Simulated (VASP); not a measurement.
Wanted: the native input for a VASP 6.6.1 run.

```
Task                   : single point
Functional             : LDA
Potentials or basis    : VASP PAW LDA potentials, release 64 (Na_pv, Ca_sv)
Cutoff                 : 500 eV
k mesh                 : 3 × 3 × 3
Occupations            : fermi-dirac, width 0.05 eV
Spin                   : no spin polarisation
Dipole correction      : no
Further INCAR settings : ALGO = Normal; EDIFF = 1e-06; NBANDS = 26
```

The structure of NaCa3 lies in POSCAR:

```
NaCa3
1.0
    5.2763986275      0.0000000000      0.0000000000
    0.0000000000      5.2763986275      0.0000000000
    0.0000000000      0.0000000000      5.2763986275
Na Ca
1 3
Direct
    0.0000000000      0.0000000000      0.0000000000
    0.0000000000      0.5000000000      0.5000000000
    0.5000000000      0.0000000000      0.5000000000
    0.5000000000      0.5000000000      0.0000000000
```

These files were run (other wordings do the same):

INCAR

```
SYSTEM = NaCa3
  ALGO = Normal
  EDIFF = 1E-6
  ENCUT = 500
  GGA = CA
  GGA_COMPAT = .False.
  ISIF = 2
  ISMEAR = -1
  LASPH = .True.
  LCHARG = .True.
  LELF = .True.
  LREAL = .False.
  LVHAR = .True.
  LWAVE = .False.
  NBANDS = 26
  NELM = 120
  PREC = Accurate
  SIGMA = 0.05
```

KPOINTS

```
k-points
0
Gamma
  3 3 3
  0 0 0
```

Potentials or basis: VASP PAW LDA potentials, release 64 (Na_pv, Ca_sv).

Run with:

```bash
$ cat potpaw_LDA.64/Na_pv/POTCAR potpaw_LDA.64/Ca_sv/POTCAR > POTCAR
$ mpirun -np 1 vasp_std > vasp.out
```

It gave:

| Quantity | Value |
| --- | --- |
| Pressure | 0.0 GPa |
| Band gap on the k mesh | zero (an odd number of electrons rules out a gap without spin polarisation) |

Caveat: the k points lie up to 0.40 Å⁻¹ apart, too coarse for converged energies and pressures of a metal.

It took 11 s on 1 thread of Intel Xeon 8481C, on a shared host, peak memory 0.19 GiB.
